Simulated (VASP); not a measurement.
A run of VASP 6.6.1:

Contents of INCAR:

```
SYSTEM = B3Pt
ALGO = Normal
EDIFF = 1E-6
ENCUT = 500
GGA = PE
GGA_COMPAT = .FALSE.
ISIF = 2
ISMEAR = 0
LASPH = .TRUE.
LCHARG = .TRUE.
LELF = .TRUE.
LREAL = .FALSE.
LVHAR = .TRUE.
LWAVE = .FALSE.
NBANDS = 18
NELM = 120
PREC = Accurate
SIGMA = 0.1
```

The input KPOINTS:

```
k-points
0
G
  16 16 16
  0 0 0
```

POSCAR

```
B3Pt
1.0
    0.0000000000      2.6408431811      2.6408431811
    2.6408431811      0.0000000000      2.6408431811
    2.6408431811      2.6408431811      0.0000000000
B Pt
3 1
Direct
    0.5000000000      0.5000000000      0.5000000000
    0.2500000000      0.2500000000      0.2500000000
    0.7500000000      0.7500000000      0.7500000000
    0.0000000000      0.0000000000      0.0000000000
```

Potentials or basis: VASP PAW PBE potentials, release 64 (B, Pt).

The run is started by

```sh
$ cat potpaw_PBE.64/B/POTCAR potpaw_PBE.64/Pt/POTCAR > POTCAR
$ mpirun -np 1 vasp_std > vasp.out
```

Hardware: 1 thread of Intel Xeon 8481C, on a shared host.

Estimate the wall time of this run.

Run time: 46 s on 1 thread of Intel Xeon 8481C, with other jobs on the host, peak memory 0.22 GiB. Counts: scf iterations 13, k points 145.
